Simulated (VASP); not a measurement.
# InSb (Fm-3m) in VASP: single point with PBEsol

Aim: the single point of InSb with PBEsol.

All numbers are computed with VASP 6.6.1; they aren't measurements. Logs are shortened: lines on timing, memory, paths and dates and some standing lists are left out, and cuts for length are marked.

### Step 1. The cell of the first run

The structure is cubic, space group Fm-3m (No. 225). The conventional cell has a = 6.147 Å, b = 6.147 Å, c = 6.147 Å, α = 90.00°, β = 90.00°, γ = 90.00°. In (site symmetry m-3m) has 6 Sb at 3.07 Å within 4.0 Å. Within 4.0 Å of Sb (site symmetry m-3m) lie 6 In at 3.07 Å.

### Step 2. Single point, PBEsol

Contents of INCAR:

```
PREC = Accurate
ENCUT = 500
EDIFF = 1E-6
ISMEAR = 0
SIGMA = 0.1
LREAL = F
LASPH = T
NELM = 120
ALGO = Normal
ISIF = 2
LWAVE = F
LCHARG = F
GGA = PS
NBANDS = 16
GGA_COMPAT = F
```

Contents of KPOINTS:

```
regular mesh
0
Gamma
  6 6 6
```

Contents of POSCAR:

```
InSb
1.0
    0.0000000000      3.0735130000      3.0735130000
    3.0735130000      0.0000000000      3.0735130000
    3.0735130000      3.0735130000      0.0000000000
In Sb
1 1
Direct
    0.0000000000      0.0000000000      0.0000000000
    0.5000000000      0.5000000000      0.5000000000
```

Potentials or basis: VASP PAW PBE potentials, release 64 (In_d, Sb).

The run is started by

```sh
$ cat potpaw_PBE.64/In_d/POTCAR potpaw_PBE.64/Sb/POTCAR > POTCAR
$ mpirun -np 1 vasp_std > vasp.out
```

OUTCAR:

```text
PREC = Accurate
   ENCUT = 500
   EDIFF = 1E-6
   ISMEAR = 0
   LREAL = F
   LASPH = T
   NELM = 120
   ISIF = 2
   GGA = PS

 ion  position               nearest neighbor table
   1  0.000  0.000  0.000-   2 3.07   2 3.07   2 3.07   2 3.07   2 3.07   2 3.07
   2  0.500  0.500  0.500-   1 3.07   1 3.07   1 3.07   1 3.07   1 3.07   1 3.07

  LATTYP: Found a face centered cubic cell.
 ALAT       =     6.1470260000

  Lattice vectors:

 A1 = (   0.0000000000,   3.0735130000,   3.0735130000)
 A2 = (   3.0735130000,   0.0000000000,   3.0735130000)
 A3 = (   3.0735130000,   3.0735130000,   0.0000000000)

Analysis of symmetry for initial positions (statically):
=====================================================================
 Subroutine PRICEL returns:
 Original cell was already a primitive cell.

 Routine SETGRP: Setting up the symmetry group for a
 face centered cubic supercell.

 Subroutine GETGRP returns: Found 48 space group operations
 (whereof 48 operations were pure point group operations)
 out of a pool of 48 trial point group operations.

The static configuration has the point symmetry O_h .

Analysis of symmetry for dynamics (positions and initial velocities):
=====================================================================
 Subroutine PRICEL returns:
 Original cell was already a primitive cell.

 Routine SETGRP: Setting up the symmetry group for a
 face centered cubic supercell.

 Subroutine GETGRP returns: Found 48 space group operations
 (whereof 48 operations were pure point group operations)
 out of a pool of 48 trial point group operations.

The dynamic configuration has the point symmetry O_h .

 Subroutine INISYM returns: Found 48 space group operations
 (whereof 48 operations are pure point group operations),
 and found     1 'primitive' translations

----------------------------------------------------------------------------------------

                                     Primitive cell

  volume of cell :      58.0678

  direct lattice vectors                    reciprocal lattice vectors
     0.000000000  3.073513000  3.073513000    -0.162680295  0.162680295  0.162680295
     3.073513000  0.000000000  3.073513000     0.162680295 -0.162680295  0.162680295
     3.073513000  3.073513000  0.000000000     0.162680295  0.162680295 -0.162680295

  length of vectors
     4.346603769  4.346603769  4.346603769     0.281770535  0.281770535  0.281770535

  position of ions in fractional coordinates (direct lattice)
     0.000000000  0.000000000  0.000000000
     0.500000000  0.500000000  0.500000000

  ion indices of the primitive-cell ions
   primitive index   ion index
                 1           1
                 2           2

----------------------------------------------------------------------------------------

 KPOINTS: regular mesh

Automatic generation of k-mesh.
 Grid dimensions read from file:
 generate k-points for:    6    6    6

 Generating k-lattice:

  Cartesian coordinates                     Fractional coordinates (reciprocal lattice)
    -0.027113382  0.027113382  0.027113382     0.166666667  0.000000000  0.000000000
     0.027113382 -0.027113382  0.027113382     0.000000000  0.166666667  0.000000000
     0.027113382  0.027113382 -0.027113382     0.000000000  0.000000000  0.166666667

  Length of vectors
     0.046961756  0.046961756  0.046961756

  Shift w.r.t. Gamma in fractional coordinates (k-lattice)
     0.000000000  0.000000000  0.000000000

 Subroutine IBZKPT returns following result:
 ===========================================

 Found     16 irreducible k-points:

 Following reciprocal coordinates:
            Coordinates               Weight
  0.000000  0.000000  0.000000      1.000000
  0.166667  0.000000  0.000000      8.000000
  0.333333  0.000000  0.000000      8.000000
  0.500000  0.000000  0.000000      4.000000
  0.166667  0.166667  0.000000      6.000000
  0.333333  0.166667  0.000000     24.000000
[... 8 lines left out ...]
 -0.333333  0.333333  0.166667     24.000000
 -0.333333  0.500000  0.166667     12.000000
   k-points           NKPTS =     16   k-points in BZ     NKDIM =     16   number of bands    NBANDS=     16
   number of dos      NEDOS =    301   number of ions     NIONS =      2
   total plane-waves  NPLWV =  32768
   dimension x,y,z NGX =    32 NGY =   32 NGZ =   32
   dimension x,y,z NGXF=    64 NGYF=   64 NGZF=   64
   ions per type =               1   1
   NGX,Y,Z   is equivalent  to a cutoff of  12.24, 12.24, 12.24 a.u.
   NGXF,Y,Z  is equivalent  to a cutoff of  24.48, 24.48, 24.48 a.u.
 SYSTEM =  unknown system
   PREC   = accura    normal or accurate (medium, high low for compatibility)
   ISTART =      0    job   : 0-new  1-cont  2-samecut
   ICHARG =      2    charge: 1-file 2-atom 10-const
   ISPIN  =      1    spin polarized calculation?
   LNONCOLLINEAR =      F non collinear calculations
   LSORBIT =      F    spin-orbit coupling
   LASPH  =      T    aspherical Exc in radial PAW
   ENCUT  =  500.0 eV  36.75 Ry    6.06 a.u.   7.92  7.92  7.92*2*pi/ulx,y,z
   NELM   =    120;   NELMIN=  2; NELMDL= -5     # of ELM steps
   EDIFF  = 0.1E-05   stopping-criterion for ELM
   LREAL  =      F    real-space projection
   EDIFFG = 0.1E-04   stopping-criterion for IOM
   NSW    =      0    number of steps for IOM
   IBRION =     -1    ionic relax: 0-MD 1-quasi-New 2-CG
   NFREE  =      0    steps in history (QN), initial steepest desc. (CG)
   ISIF   =      2    stress and relaxation
   ISYM   =      2    0-nonsym 1-usesym 2-fastsym
   POTIM  = 0.5000    time-step for ionic-motion
   TEBEG  =    0.0;   TEEND  =   0.0 temperature during run
   PSTRESS=    0.0 pullay stress
   NELECT =      18.0000    total number of electrons
   NUPDOWN=      -1.0000    fix difference up-down
   EMIN   =  10.00;   EMAX   =-10.00  energy-range for DOS
   EFERMI =   0.00;   METHOD = LEGACY
   ISMEAR =     0;   SIGMA  =   0.10  broadening in eV -4-tet -1-fermi 0-gaus
   EFERMI_NEDOS =   21; number of points for ismear=-14 and -15
   IALGO  =     38    algorithm
   IMIX   =      4    mixing-type and parameters
     AMIX     =   0.40;   BMIX     =  1.00
     AMIX_MAG =   1.60;   BMIX_MAG =  1.00
  volume/ion in A,a.u.               =      29.03       195.93
  Fermi-wavevector in a.u.,A,eV,Ry     =   1.107951  2.093724 16.701910  1.227556
  Thomas-Fermi vector in A             =   2.244472
   LORBIT       =      0    0 simple, 1 ext, 2 COOP (PROOUT), +10 PAW based schemes
   GGA     = PS    functional components
   LHFCALC =     F    Hartree Fock is set to
   AEXX    =    0.0000 exact exchange contribution
   IVDW    =     0    specifies the selected vdW correction
   LEPSILON=     F    determine dielectric tensor
   LRPA    =     F    only Hartree local field effects (RPA)
 non-spin polarized calculation
 Gauss-broadening in eV      SIGMA  =   0.10
  energy-cutoff  :      500.00
  volume of cell :       58.07
 maximum number of plane-waves:      1488
   NGX = 15   NGY = 15   NGZ = 15

 number of electron      18.0000004 magnetization

 Free energy of the ion-electron system (eV)
  ---------------------------------------------------
  ext. energy  EPLUGINS =         0.00000000
  ---------------------------------------------------
  free energy    TOTEN  =        -7.50488591 eV

  energy without entropy =       -7.49174552  energy(sigma->0) =       -7.49831572

 E-fermi :   6.5652     XC(G=0):  -9.8526

 val. band max:        6.5517952053   @ k =  -0.3333   0.3333   0.0000
 cond. band min:       6.6133813207   @ k =   0.3333   0.0000   0.0000
 fundamental gap:      0.0615861154
 Fermi energy:         6.5651731088

 k-point     1 :       0.0000    0.0000    0.0000
  band No.  band energies     occupation
      1      -7.9253      2.00000
      2      -7.9253      2.00000
      3      -7.8966      2.00000
      4      -7.8966      2.00000
      5      -7.8966      2.00000
      6      -4.4726      2.00000
[... 8 lines left out ...]
     15      12.5787      0.00000
     16      12.5787      0.00000

 k-point     2 :       0.1667    0.0000    0.0000
  band No.  band energies     occupation
      1      -7.9321      2.00000
      2      -7.9321      2.00000
      3      -7.8967      2.00000
      4      -7.8906      2.00000
      5      -7.8906      2.00000
      6      -4.1817      2.00000
[... 8 lines left out ...]
     15      13.2150      0.00000
     16      13.2150      0.00000

 k-point     3 :       0.3333    0.0000    0.0000
  band No.  band energies     occupation
      1      -7.9478      2.00000
      2      -7.9478      2.00000
      3      -7.8976      2.00000
      4      -7.8764      2.00000
      5      -7.8764      2.00000
      6      -3.3807      2.00000
[... 8 lines left out ...]
     15      14.8372      0.00000
     16      14.8372      0.00000

 k-point     4 :       0.5000    0.0000    0.0000
  band No.  band energies     occupation
      1      -7.9559      2.00000
      2      -7.9559      2.00000
      3      -7.8985      2.00000
      4      -7.8690      2.00000
      5      -7.8690      2.00000
      6      -2.6907      2.00000
[... 8 lines left out ...]
     15      16.8685      0.00000
     16      16.8685      0.00000

 k-point     5 :       0.1667    0.1667    0.0000
  band No.  band energies     occupation
      1      -7.9494      2.00000
      2      -7.9207      2.00000
      3      -7.9015      2.00000
      4      -7.8868      2.00000
      5      -7.8868      2.00000
      6      -4.0784      2.00000
[... 8 lines left out ...]
     15      14.3320      0.00000
     16      14.3320      0.00000

 k-point     6 :       0.3333    0.1667    0.0000
  band No.  band energies     occupation
      1      -7.9724      2.00000
      2      -7.9271      2.00000
      3      -7.9015      2.00000
      4      -7.8783      2.00000
      5      -7.8735      2.00000
      6      -3.4281      2.00000
[... 8 lines left out ...]
     15      15.5434      0.00000
     16      15.7868      0.00000

 k-point     7 :       0.5000    0.1667    0.0000
  band No.  band energies     occupation
      1      -7.9788      2.00000
      2      -7.9430      2.00000
      3      -7.8952      2.00000
      4      -7.8747      2.00000
      5      -7.8658      2.00000
      6      -2.5721      2.00000
[... 8 lines left out ...]
     15      16.7603      0.00000
     16      16.9311      0.00000

 k-point     8 :      -0.3333    0.1667    0.0000
  band No.  band energies     occupation
      1      -7.9630      2.00000
      2      -7.9513      2.00000
      3      -7.8922      2.00000
      4      -7.8757      2.00000
      5      -7.8728      2.00000
      6      -2.8304      2.00000
[... 8 lines left out ...]
     15      14.6187      0.00000
     16      16.4643      0.00000

 k-point     9 :      -0.1667    0.1667    0.0000
  band No.  band energies     occupation
      1      -7.9458      2.00000
      2      -7.9397      2.00000
      3      -7.8958      2.00000
      4      -7.8852      2.00000
      5      -7.8807      2.00000
      6      -3.7089      2.00000
[... 8 lines left out ...]
     15      13.5829      0.00000
     16      15.7105      0.00000

 k-point    10 :       0.3333    0.3333    0.0000
  band No.  band energies     occupation
      1      -8.0140      2.00000
      2      -7.9115      2.00000
      3      -7.9111      2.00000
      4      -7.8650      2.00000
      5      -7.8650      2.00000
      6      -2.9596      2.00000
[... 8 lines left out ...]
     15      16.5053      0.00000
     16      17.4643      0.00000

 k-point    11 :       0.5000    0.3333    0.0000
  band No.  band energies     occupation
      1      -8.0277      2.00000
      2      -7.9183      2.00000
      3      -7.9078      2.00000
      4      -7.8623      2.00000
      5      -7.8581      2.00000
      6      -2.2441      2.00000
[... 8 lines left out ...]
     15      17.4286      0.00000
     16      17.4417      0.00000

 k-point    12 :      -0.3333    0.3333    0.0000
  band No.  band energies     occupation
      1      -8.0020      2.00000
      2      -7.9369      2.00000
      3      -7.8923      2.00000
      4      -7.8744      2.00000
      5      -7.8635      2.00000
      6      -2.1405      2.00000
[... 8 lines left out ...]
     15      15.4101      0.00000
     16      16.2217      0.00000

 k-point    13 :       0.5000    0.5000    0.0000
  band No.  band energies     occupation
      1      -8.0525      2.00000
      2      -7.9160      2.00000
      3      -7.9069      2.00000
      4      -7.8531      2.00000
      5      -7.8531      2.00000
      6      -2.0105      2.00000
[... 8 lines left out ...]
     15      17.7272      0.00000
     16      18.7498      0.00000

 k-point    14 :       0.5000    0.3333    0.1667
  band No.  band energies     occupation
      1      -7.9949      2.00000
      2      -7.9316      2.00000
      3      -7.8988      2.00000
      4      -7.8731      2.00000
      5      -7.8654      2.00000
      6      -2.6945      2.00000
[... 8 lines left out ...]
     15      16.4282      0.00000
     16      16.5000      0.00000

 k-point    15 :      -0.3333    0.3333    0.1667
  band No.  band energies     occupation
      1      -8.0013      2.00000
      2      -7.9381      2.00000
      3      -7.8879      2.00000
      4      -7.8828      2.00000
      5      -7.8591      2.00000
      6      -2.1375      2.00000
[... 8 lines left out ...]
     15      14.5542      0.00000
     16      17.9712      0.00000

 k-point    16 :      -0.3333    0.5000    0.1667
  band No.  band energies     occupation
      1      -8.0273      2.00000
      2      -7.9246      2.00000
      3      -7.9017      2.00000
      4      -7.8703      2.00000
      5      -7.8531      2.00000
      6      -1.9324      2.00000
[... 8 lines left out ...]
     15      16.5351      0.00000
     16      18.9129      0.00000

------------------------ aborting loop because EDIFF is reached ----------------------------------------

  FORCE on cell =-STRESS in cart. coord.  units (eV):
  Direction    XX          YY          ZZ          XY          YZ          ZX
  --------------------------------------------------------------------------------------
  -------------------------------------------------------------------------------------
  Total       -0.9681789     -0.9681789     -0.9681789      0.0000000      0.0000000      0.0000000
  in kB      -26.7135155    -26.7135155    -26.7135155      0.0000000      0.0000000      0.0000000
  external PRESSURE =     -26.7135155 kB  Pullay stress =       0.0000000 kB

 VOLUME and BASIS-vectors are now :
 -----------------------------------------------------------------------------
  energy-cutoff  :      500.00
  volume of cell :       58.07
      direct lattice vectors                 reciprocal lattice vectors
     0.000000000  3.073513000  3.073513000    -0.162680295  0.162680295  0.162680295
     3.073513000  0.000000000  3.073513000     0.162680295 -0.162680295  0.162680295
     3.073513000  3.073513000  0.000000000     0.162680295  0.162680295 -0.162680295

 POSITION                                       TOTAL-FORCE (eV/Angst)
 -----------------------------------------------------------------------------------
      0.00000      0.00000      0.00000         0.000000      0.000000      0.000000
      3.07351      3.07351      3.07351        -0.000000     -0.000000     -0.000000
 -----------------------------------------------------------------------------------
    total drift:                                0.000000     -0.000000     -0.000000

  FREE ENERGIE OF THE ION-ELECTRON SYSTEM (eV)
  ---------------------------------------------------
  free  energy   TOTEN  =        -7.5048859113 eV

  energy  without entropy=       -7.4917455192  energy(sigma->0) =       -7.49831572
```

It took 19 s on 1 thread of Intel Xeon 8259CL, shared host; peak memory 0.18 GiB.

What came out:

```
Free energy            : -7.5049 eV
Pressure               : -2.7 GPa
Band gap on the k mesh : zero (band 9 reaches 7.04 eV, above the bottom of band 10 at 4.34 eV)
```

Levels at points of the mesh, in eV from the Fermi level:
| k point | band 7 | band 8 | band 9 | band 10 | band 11 | band 12 |
| --- | --- | --- | --- | --- | --- | --- |
| (0.00, 0.00, 0.00) | -0.70 | -0.16 | -0.16 | -0.16 | 5.85 | 5.85 |
| (0.50, 0.00, 0.00) | -6.52 | 0.22 | 0.22 | 1.99 | 2.30 | 2.30 |
| (0.50, 0.50, 0.00) | -4.52 | -3.52 | -2.22 | -2.22 | 3.06 | 8.03 |

Caveat: the PAW data sets were made with another functional, which shifts forces and pressure a little; spin-orbit coupling is left out, which moves the levels of the heavy elements.
